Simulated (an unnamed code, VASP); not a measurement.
# Two plane-wave programs on Ta

```
Ta
1.0
     1.67184   -2.34845    0.00000
     1.67184    2.34845    0.00000
     0.00000    0.00000    4.67113
Ta
2
Direct
  0.00000 0.50000 0.25004
  0.50000 0.00000 0.74996
```

Alike in both runs: task relaxation of cell and atoms; functional PBE; k mesh 14 × 14 × 8; occupations gaussian, width 0.1 eV; no spin polarisation.

|  | VASP | unnamed code |
| --- | --- | --- |
| version | VASP 6.6.1 | unnamed code |
| potentials or method | VASP PAW PBE potentials, release 64 (Ta_pv), cutoff 600 eV | scalar-relativistic, plane waves, PAW |
| valence electrons in the cell | 22 | 26 |

VASP gave:

* gap on the k mesh at the Fermi level, each at its own relaxed structure (eV): none
* relaxed volume (Å³/atom): 18.29
* relaxed cell length with the largest relative difference (Å): 4.699

Problem. Estimate the unnamed code's values.

Solution. gap on the k mesh at the Fermi level, each at its own relaxed structure (eV): none; relaxed volume (Å³/atom): 18.28; relaxed cell length with the largest relative difference (Å): 4.698.

A gap of «none» marks a metal or a gap that the smearing closes. VASP's potentials hold 22 valence electrons a cell and the unnamed code's 26, so a difference there can come from the potentials and not from the codes.

Spin-orbit coupling is off throughout.

Run times:

- unnamed code: 30 s of wall time on 2 threads of an Arm Neoverse V1, started by `dft run input.yaml --threads 2 --pin off --max-ram 5120MiB --backend cpu --events-out ev --progress --plain --runs-dir out`.

Each time is that of a single run on a host shared with other jobs, which can slow it. The unnamed code's time covers its whole relaxation, of 5 steps. The unnamed code was a development build. These times show the scale of the cost.
